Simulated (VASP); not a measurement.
# BiTe (I4/mmm) in VASP: notebook, part 2 of 3

VASP 6.6.1. The steps go on from the part before.

### 3 Single point, PBE

Contents of INCAR:

```
SYSTEM = BiTe
  PREC = Accurate
  ENCUT = 520
  EDIFF = 1E-6
  ISMEAR = 0
  SIGMA = 0.15
  LREAL = .False.
  LASPH = .True.
  NELM = 100
  ALGO = Normal
  ISIF = 2
  LWAVE = .False.
  LCHARG = .False.
  GGA = PE
  NBANDS = 18
```

Contents of KPOINTS:

```
regular mesh
0
Gamma
  14 14 14
  0 0 0
```

Contents of POSCAR:

```
BiTe
1.0
    0.0000000000      3.1338393054      3.4472232359
    3.1338393054      0.0000000000      3.4472232359
    3.1338393054      3.1338393054      0.0000000000
Bi Te
1 1
Direct
    0.0000000000      0.0000000000      0.0000000000
    0.5000000000      0.5000000000      0.5000000000
```

Potentials or basis: VASP PAW PBE potentials, release 64 (Bi_d, Te).

Launch:

```bash
$ cat potpaw_PBE.64/Bi_d/POTCAR potpaw_PBE.64/Te/POTCAR > POTCAR
$ mpirun -np 1 vasp_std > vasp.out
```

OUTCAR:

```text
SYSTEM = BiTe
   PREC = Accurate
   ENCUT = 520
   EDIFF = 1E-6
   ISMEAR = 0
   LREAL = .False.
   LASPH = .True.
   NELM = 100
   ISIF = 2
   GGA = PE

 ion  position               nearest neighbor table
   1  0.000  0.000  0.000-   2 3.13   2 3.13   2 3.13   2 3.13   2 3.45   2 3.45
   2  0.500  0.500  0.500-   1 3.13   1 3.13   1 3.13   1 3.13   1 3.45   1 3.45

  LATTYP: Found a body centered tetragonal cell.
 ALAT       =     4.4319180480
 C/A-ratio  =     1.5556349186

  Lattice vectors:

 A1 = (  -3.1338393054,   0.0000000000,   3.4472232359)
 A2 = (   3.1338393054,   0.0000000000,   3.4472232359)
 A3 = (   0.0000000000,   3.1338393054,  -3.4472232359)

Analysis of symmetry for initial positions (statically):
=====================================================================
 Subroutine PRICEL returns:
 Original cell was already a primitive cell.

 Routine SETGRP: Setting up the symmetry group for a
 body centered tetragonal supercell.

 Subroutine GETGRP returns: Found 16 space group operations
 (whereof 16 operations were pure point group operations)
 out of a pool of 16 trial point group operations.

The static configuration has the point symmetry D_4h.

Analysis of symmetry for dynamics (positions and initial velocities):
=====================================================================
 Subroutine PRICEL returns:
 Original cell was already a primitive cell.

 Routine SETGRP: Setting up the symmetry group for a
 body centered tetragonal supercell.

 Subroutine GETGRP returns: Found 16 space group operations
 (whereof 16 operations were pure point group operations)
 out of a pool of 16 trial point group operations.

The dynamic configuration has the point symmetry D_4h.

 Subroutine INISYM returns: Found 16 space group operations
 (whereof 16 operations are pure point group operations),
 and found     1 'primitive' translations

----------------------------------------------------------------------------------------

                                     Primitive cell
[... 110 lines left out ...]
     AMIX     =   0.40;   BMIX     =  1.00
     AMIX_MAG =   1.60;   BMIX_MAG =  1.00
  volume/ion in A,a.u.               =      33.86       228.46
  Fermi-wavevector in a.u.,A,eV,Ry     =   1.108146  2.094092 16.707785  1.227988
  Thomas-Fermi vector in A             =   2.244669
   LORBIT       =      0    0 simple, 1 ext, 2 COOP (PROOUT), +10 PAW based schemes
   GGA     = PE    functional components
   LHFCALC =     F    Hartree Fock is set to
   AEXX    =    0.0000 exact exchange contribution
   IVDW    =     0    specifies the selected vdW correction
   LEPSILON=     F    determine dielectric tensor
   LRPA    =     F    only Hartree local field effects (RPA)
 non-spin polarized calculation
 Gauss-broadening in eV      SIGMA  =   0.15
  energy-cutoff  :      520.00
  volume of cell :       67.71
 maximum number of plane-waves:      1847
   NGX = 17   NGY = 17   NGZ = 17

 number of electron      20.9999998 magnetization

 Free energy of the ion-electron system (eV)
  ---------------------------------------------------
  ext. energy  EPLUGINS =         0.00000000
  ---------------------------------------------------
  free energy    TOTEN  =        -7.07852175 eV

  energy without entropy =       -7.05941269  energy(sigma->0) =       -7.06896722

 E-fermi :   6.6455     XC(G=0):  -9.4233

 val. band max:        6.6430372059   @ k =  -0.2857   0.0000   0.0714
 cond. band min:       6.6459479927   @ k =   0.2857  -0.0000   0.1429
 fundamental gap:      0.0029107868
 Fermi energy:         6.6454854659

 k-point     1 :       0.0000    0.0000    0.0000
  band No.  band energies     occupation
      1     -16.5525      2.00000
      2     -16.5478      2.00000
      3     -16.5061      2.00000
      4     -16.5061      2.00000
      5     -16.5007      2.00000
      6      -6.9520      2.00000
[... 481 lines left out ...]
      5     -16.5023      2.00000
      6      -6.4326      2.00000
[... 10 lines left out ...]
     17      15.3075      0.00000
     18      15.3227      0.00000

 [... further k-points ...]

------------------------ aborting loop because EDIFF is reached ----------------------------------------

  FORCE on cell =-STRESS in cart. coord.  units (eV):
  Direction    XX          YY          ZZ          XY          YZ          ZX
  --------------------------------------------------------------------------------------
  -------------------------------------------------------------------------------------
  Total        1.6452218      1.6452218     -1.3561697      0.0000000      0.0000000     -0.0000000
  in kB       38.9298009     38.9298009    -32.0901514      0.0000000      0.0000000     -0.0000000
  external PRESSURE =      15.2564835 kB  Pullay stress =       0.0000000 kB

 VOLUME and BASIS-vectors are now :
 -----------------------------------------------------------------------------
  energy-cutoff  :      520.00
  volume of cell :       67.71
      direct lattice vectors                 reciprocal lattice vectors
     0.000000000  3.133839305  3.447223236    -0.159548704  0.159548704  0.145044276
     3.133839305  0.000000000  3.447223236     0.159548704 -0.159548704  0.145044276
     3.133839305  3.133839305  0.000000000     0.159548704  0.159548704 -0.145044276

 POSITION                                       TOTAL-FORCE (eV/Angst)
 -----------------------------------------------------------------------------------
      0.00000      0.00000      0.00000         0.000000      0.000000     -0.000000
      3.13384      3.13384      3.44722        -0.000000     -0.000000      0.000000
 -----------------------------------------------------------------------------------
    total drift:                               -0.000000      0.000000      0.000000

  FREE ENERGIE OF THE ION-ELECTRON SYSTEM (eV)
  ---------------------------------------------------
  free  energy   TOTEN  =        -7.0785217458 eV

  energy  without entropy=       -7.0594126919  energy(sigma->0) =       -7.06896722
```

OSZICAR:

```text
N       E                     dE             d eps       ncg     rms          rms(c)
DAV:   1     0.159365391055E+03    0.15937E+03   -0.98818E+03  8800   0.112E+03
DAV:   2     0.497232736828E+01   -0.15439E+03   -0.15027E+03  9396   0.305E+02
DAV:   3    -0.676417414751E+01   -0.11737E+02   -0.11613E+02 10876   0.894E+01
DAV:   4    -0.708968464462E+01   -0.32551E+00   -0.32510E+00 10694   0.159E+01
DAV:   5    -0.710386820885E+01   -0.14184E-01   -0.14183E-01 12322   0.311E+00    0.626E+00
DAV:   6    -0.707467718626E+01    0.29191E-01   -0.98254E-02 12724   0.192E+00    0.388E+00
DAV:   7    -0.707855346570E+01   -0.38763E-02   -0.27594E-02 10006   0.848E-01    0.613E-01
DAV:   8    -0.707839069927E+01    0.16277E-03   -0.43158E-03 11128   0.441E-01    0.120E-01
DAV:   9    -0.707851972563E+01   -0.12903E-03   -0.39381E-04 10106   0.119E-01    0.389E-02
DAV:  10    -0.707852135175E+01   -0.16261E-05   -0.13525E-05 11728   0.220E-02    0.271E-02
DAV:  11    -0.707852174576E+01   -0.39401E-06   -0.83892E-06  9610   0.183E-02
   1 F= -.70785217E+01 E0= -.70689672E+01  d E =-.191091E-01
```

stdout:

```text
POSCAR found type information on POSCAR BiTe
 POSCAR found :  2 types and       2 ions
 scaLAPACK will be used
 LDA part: xc-table for (Slater+PW92), standard interpolation
 POSCAR, INCAR and KPOINTS ok, starting setup
 FFT: planning ... GRIDC
 FFT: planning ... GRID_SOFT
 FFT: planning ... GRID
 WAVECAR not read
 entering main loop
```

It took 2.3 min on 1 thread of AMD EPYC 9R45 (Zen 5), shared host; peak memory 0.4 GiB.

What came out:

```
Free energy            : -7.0785 eV
Pressure               : 1.5 GPa
Band gap on the k mesh : zero (an odd number of electrons rules out a gap without spin polarisation)
```

Stress tensor (GPa, compression positive):
```
 3.89  0.00  0.00
 0.00  3.89  0.00
 0.00  0.00 -3.21
```

Caveat: the stress differs along the axes, from -3 to 4 GPa; spin-orbit coupling is left out, which moves the levels of the heavy elements; an odd number of electrons without spin polarisation forces a metal; a magnetic or distorted state may lie lower.

(Part 2 of 3 ends here.)
